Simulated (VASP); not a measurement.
System: SiC62 (a cell with a defect).

```xyz
63
Lattice="7.1076 0.0000 0.0000 0.0000 7.1076 0.0000 0.0000 0.0000 7.1076" Properties=species:S:1:pos:R:3 pbc="T T T"
C     7.1072    7.1069    7.1042
C     0.0809    0.0806    3.5593
C     7.0862    3.5738    0.0182
C     0.0258    3.5252    3.5511
C     3.5741    7.0859    0.0182
C     3.5255    0.0255    3.5511
C     3.5503    3.5499    7.1024
C     0.8872    0.8869    0.8842
C     1.0333    1.0329    4.5682
C     0.8652    4.4680    0.8640
C     0.8847    4.4357    4.4427
C     4.4683    0.8649    0.8640
C     4.4360    0.8844    4.4427
C     4.4377    4.4374    0.8903
C     4.4973    4.4969    4.5223
C     1.7734    1.7731    0.0226
C     1.7761    5.3280    7.0925
C     1.7461    5.3636    3.5496
C     5.3283    1.7757    7.0925
C     5.3639    1.7458    3.5496
C     5.3305    5.3301    0.0061
C     5.3492    5.3489    3.5665
C     2.6691    2.6688    0.8780
C     2.3668    2.3664    4.6154
C     2.6748    6.2082    0.8677
C     2.6639    6.2338    4.4461
C     6.2085    2.6745    0.8678
C     6.2341    2.6635    4.4460
C     6.2231    6.2228    0.8917
C     6.2634    6.2631    4.4430
C     1.7823    0.0016    1.7612
C     1.8028    0.0119    5.3723
C     1.7406    3.5678    1.7335
C     1.7230    3.5177    5.3799
C     5.3480    7.1067    1.7847
C     5.3373    0.0036    5.3269
C     5.3393    3.5383    1.7628
C     5.3478    3.5623    5.3495
C     2.7207    0.8258    2.5381
C     2.6898    0.8478    6.2864
C     2.5552    4.5288    2.5825
C     2.6636    4.4331    6.2193
C     6.2623    0.8916    2.6806
C     6.2239    0.8912    6.2166
C     6.2186    4.4463    2.6587
C     6.2245    4.4482    6.2292
C     0.0019    1.7819    1.7612
C     0.0122    1.8025    5.3722
C     7.1071    5.3476    1.7846
C     0.0039    5.3370    5.3269
C     3.5681    1.7403    1.7335
C     3.5180    1.7227    5.3799
C     3.5387    5.3390    1.7628
C     3.5627    5.3474    5.3495
C     0.8261    2.7204    2.5381
C     0.8482    2.6895    6.2864
C     0.8919    6.2620    2.6806
C     0.8915    6.2235    6.2166
C     4.5291    2.5549    2.5825
C     4.4335    2.6633    6.2193
C     4.4466    6.2182    2.6588
C     4.4486    6.2241    6.2292
Si    3.3972    3.3968    3.5954
```

Base run:

- Program: VASP 6.6.1
- Functional: r2SCAN
- Potentials or basis: VASP PAW PBE potentials, release 64 (C, Si)
- Cutoff: 580 eV
- k mesh: 1 × 1 × 1, shifted
- Occupations: fermi-dirac, width 0.05 eV
- Spin: no spin polarisation

Its results: band gap on the k mesh 1.16 eV; pressure 11.5 GPa; largest force 0.560 eV/Å.

Q: The run is repeated on the same cell with these changes: functional from r2SCAN to PBEsol; cutoff from 580 eV to 520 eV. What comes out?

A: Band gap on the k mesh 1.03 eV; pressure 9.4 GPa; largest force 0.048 eV/Å.

Caveats: the PAW data sets were made with another functional, which shifts forces and pressure a little.

A k mesh can miss the band edges.

Wall-clock times with 63 atoms in the input: PBEsol single point, 4.8 min; r2SCAN single point, 16 min. They ran on one MPI rank of Intel Xeon 8259CL. Launch command: `mpirun -np 1 vasp_std > vasp.out`. Each time covers all that its run computed. The hosts were shared with other jobs.
